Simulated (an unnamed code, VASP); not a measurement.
## Two plane-wave programs on HC20

```xyz
42
Lattice="7.2016 0.0000 0.0000 -3.3194 7.7908 0.0000 0.0000 0.0000 22.7917" Properties=species:S:1:pos:R:3 pbc="T T T"
C     1.2478    1.2988    4.0000
C    -0.4119    5.1941    4.0000
C     4.8486    1.2988    4.0000
C     3.1889    5.1941    4.0000
C     0.6932    2.5966    4.0000
C    -0.9665    6.4920    4.0000
C     4.2940    2.5966    4.0000
C     2.6343    6.4920    4.0000
C     0.4180    3.2465    5.2223
C    -1.2417    7.1418    5.2223
C     4.0188    3.2465    5.2223
C     2.3591    7.1418    5.2223
C     1.5231    0.6489    5.2223
C    -0.1366    4.5443    5.2223
C     5.1239    0.6489    5.2223
C     3.4642    4.5443    5.2223
C     1.2442    1.3061    6.4438
C    -0.4155    5.2015    6.4438
C     4.8450    1.3061    6.4438
C     3.1853    5.2015    6.4438
C     0.6969    2.5893    6.4438
C    -0.9628    6.4846    6.4438
C     4.2976    2.5893    6.4438
C     2.6379    6.4846    6.4438
C     0.4122    3.2592    7.6703
C    -1.2475    7.1546    7.6703
C     4.0130    3.2592    7.6703
C     2.3533    7.1546    7.6703
C     1.5289    0.6362    7.6703
C    -0.1308    4.5316    7.6703
C     5.1296    0.6362    7.6703
C     3.4699    4.5316    7.6703
C     1.2137    1.3803    8.7917
C    -0.4460    5.2757    8.7917
C     4.8144    1.3803    8.7917
C     3.1547    5.2757    8.7917
C     0.7274    2.5151    8.7917
C    -0.9323    6.4105    8.7917
C     4.3282    2.5151    8.7917
C     2.6685    6.4105    8.7917
H     6.3087    2.0924   10.5217
H     5.9485    2.9378   10.5217
```

Alike in both runs: task single point; functional LDA; k mesh 4 × 4 × 1; occupations gaussian, width 0.05 eV; no spin polarisation.

|  | VASP | unnamed code |
| --- | --- | --- |
| version | VASP 6.6.1 | unnamed code |
| potentials or method | VASP PAW LDA potentials, release 64 (C, H) | scalar-relativistic, plane waves, PAW |
| plane-wave cutoff (eV) | 520 | 420 |
| valence electrons in the cell | 162 | 162 |

The unnamed code gave:

| Quantity | Value |
| --- | --- |
| gap on the k mesh at the Fermi level (eV) | 0.01 |
| least direct gap on the mesh (eV) | 0.02 |
| rms of the force components (eV/Å) | 1.829 |

Question: Which values does VASP return?

Answer: gap on the k mesh at the Fermi level (eV): 0.01; least direct gap on the mesh (eV): 0.02; rms of the force components (eV/Å): 1.821.

The unnamed code warns that its potentials were made for another functional, while VASP's fit it. LDA's correlation is that of Perdew and Zunger in VASP and of Perdew and Wang (1992) in the unnamed code. Atom by atom the forces differ by 0.029 eV/Å (rms over components).

Cost of the runs:

- unnamed code: 89 s of wall time on 4 threads of an Arm Neoverse N1, started by `dft run input.yaml --threads 4 --pin off --max-ram 12288MiB --backend cpu --events-out ev --progress --plain --runs-dir out`.

Each time is that of a single run on a shared host, so it is rough. A time includes anything else that the run computed. The unnamed code was a development build. These times show the scale of the cost.
